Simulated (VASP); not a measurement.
**Al: single point with PBE**

Al:

```
CELL_PARAMETERS angstrom
-1.61746 1.61746 -1.61746
-1.61746 -1.61746 1.61746
-1.61746 5.82286 7.11683
ATOMIC_POSITIONS crystal
Al 0.73750 0.38750 0.87500
Al 0.46250 0.41250 0.12500
Al 0.88750 0.73750 0.37500
Al 0.31250 0.06250 0.62500
```

This cell differs from its parent crystal: the part above a cut slid along it.

```
Program                : VASP 6.6.1
Task                   : single point
Functional             : PBE
Potentials or basis    : VASP PAW PBE potentials, release 64 (Al)
Cutoff                 : 520 eV
k mesh                 : 16 × 16 × 5
Occupations            : gaussian, width 0.15 eV
Spin                   : no spin polarisation
Dipole correction      : no
Further INCAR settings : ALGO = Fast; EDIFF = 1e-07; NBANDS = 14; ISYM = 0
```

- Pressure: 1.7 GPa
- Largest force: 1.084 eV/Å
- Band gap on the k mesh: zero (bands 6 and 7 overlap by 6.45 eV)

Forces on the atoms (eV/Å):
```
Al   0.000 -0.235 -1.058
Al   0.000  0.235  1.058
Al   0.000 -0.025 -0.045
Al   0.000  0.025  0.045
```

Stress tensor (GPa, compression positive):
```
-0.87  0.15  0.10
 0.15 -0.24  1.17
 0.10  1.17  6.19
```

Levels at points of the mesh, in eV from the Fermi level:
| k point | band 3 | band 4 | band 5 | band 6 | band 7 | band 8 | band 9 | band 10 |
| --- | --- | --- | --- | --- | --- | --- | --- | --- |
| (0.00, 0.00, 0.00) | -9.15 | -4.22 | -3.78 | 4.10 | 4.29 | 8.22 | 8.31 | 8.87 |
| (0.50, 0.00, 0.00) | -4.50 | -4.47 | -3.76 | -3.12 | -0.17 | 0.23 | 1.92 | 2.28 |
| (0.00, 0.50, 0.00) | -5.06 | -4.90 | -2.84 | -2.40 | -1.29 | -0.86 | 3.35 | 3.62 |
| (0.50, 0.50, 0.00) | -3.07 | -2.81 | -1.72 | -1.44 | 0.65 | 2.07 | 2.23 | 2.32 |

Run time: 3.6 min on 1 thread of Intel(R) Xeon(R) 6975P-C (Granite Rapids), with other jobs on the host, peak memory 0.53 GiB.

Caveat: the cell differs from its parent crystal (the part above a cut slid along it); the stress differs along the axes, from -1 to 6 GPa; forces of over 1 eV/Å act on the atoms, so gaps and moduli don't describe the material at rest.
